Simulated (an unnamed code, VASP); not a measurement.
# Ga4AsP3: VASP beside the unnamed code

INCAR

```
PREC = Accurate
ENCUT = 600
EDIFF = 1E-7
ISMEAR = 0
SIGMA = 0.1
LREAL = F
LASPH = T
NELM = 60
ALGO = Normal
ISIF = 3
LWAVE = F
LCHARG = F
GGA = PE
IBRION = 2
NSW = 90
EDIFFG = -0.04
```

File KPOINTS:

```
regular mesh
0
Gamma
  4 4 4
```

File POSCAR:

```
Ga4AsP3
1.0
    5.4080245900      0.0000000000      0.0000000000
    0.0000000000      5.4080245900      0.0000000000
    0.0000000000      0.0000000000      5.4080245900
Ga P As
4 3 1
Direct
    0.7500000000      0.7500000000      0.7500000000
    0.7500000000      0.2500000000      0.2500000000
    0.2500000000      0.7500000000      0.2500000000
    0.2500000000      0.2500000000      0.7500000000
    0.5000000000      0.5000000000      0.0000000000
    0.5000000000      0.0000000000      0.5000000000
    0.0000000000      0.5000000000      0.5000000000
    0.0000000000      0.0000000000      0.0000000000
```

Input for the unnamed code:

```yaml
crystal:
  lattice:
    - [5.40802459, 0.0, 0.0]
    - [0.0, 5.40802459, 0.0]
    - [0.0, 0.0, 5.40802459]
  atoms:
    - { symbol: Ga, position: [0.75, 0.75, 0.75] }
    - { symbol: Ga, position: [0.75, 0.25, 0.25] }
    - { symbol: Ga, position: [0.25, 0.75, 0.25] }
    - { symbol: Ga, position: [0.25, 0.25, 0.75] }
    - { symbol: P, position: [0.5, 0.5, 0.0] }
    - { symbol: P, position: [0.5, 0.0, 0.5] }
    - { symbol: P, position: [0.0, 0.5, 0.5] }
    - { symbol: As, position: [0.0, 0.0, 0.0] }
basis:
  ecutwfc: 420
kpoints:
  mp_grid: { grid: [4, 4, 4] }
hamiltonian:
  xc: pbe
scf:
  occupations: { method: gaussian, width: 0.1 }
  lower_state_search: "off"
output:
  forces: true
  stress: true
  eigenvalues: true
relax:
  adjacent_minimum: "off"
  f_tol: 0.04
  max_steps: 70
  cell: { stress_tol: 0.4 }
```

Alike in both runs: task relaxation of cell and atoms; functional PBE; k mesh 4 × 4 × 4; occupations gaussian, width 0.1 eV; no spin polarisation.

|  | VASP | unnamed code |
| --- | --- | --- |
| version | VASP 6.6.1 | unnamed code |
| potentials or method | VASP PAW PBE potentials, release 64 (Ga_d, P, As) | scalar-relativistic, plane waves, PAW |
| plane-wave cutoff (eV) | 600 | 420 |
| valence electrons in the cell | 72 | 82 |

|  | VASP | unnamed code | unnamed code less VASP |
| --- | --- | --- | --- |
| gap on the k mesh at the Fermi level, each at its own relaxed structure (eV) | 1.17 | 1.19 | +0.016 |
| relaxed volume (Å³/atom) | 21.49 | 21.49 | -0.007 |
| relaxed length of the cell vector where the two differ most in proportion (Å) | 5.561 | 5.560 | -0.0006 |

VASP's potentials hold 72 valence electrons a cell and the unnamed code's 82, so a difference there can come from the potentials and not from the codes.

Run times:

|  | VASP | unnamed code |
| --- | --- | --- |
| wall time | not given | 17 s |
| run on | 1 core | 1 thread |
| processor | Intel Xeon 6975P-C (Granite Rapids) | Intel Xeon 6975P-C (Granite Rapids) |
| launch command | `mpirun -np 1 vasp_std > vasp.out` | `dft run input.yaml --threads 1 --pin off --max-ram 2560MiB --backend cpu --events-out ev --progress --plain --runs-dir out` |

Each run was timed once on a host shared with other jobs, which can slow it. The unnamed code's time covers its whole relaxation, of 4 steps. The unnamed code was a development build.
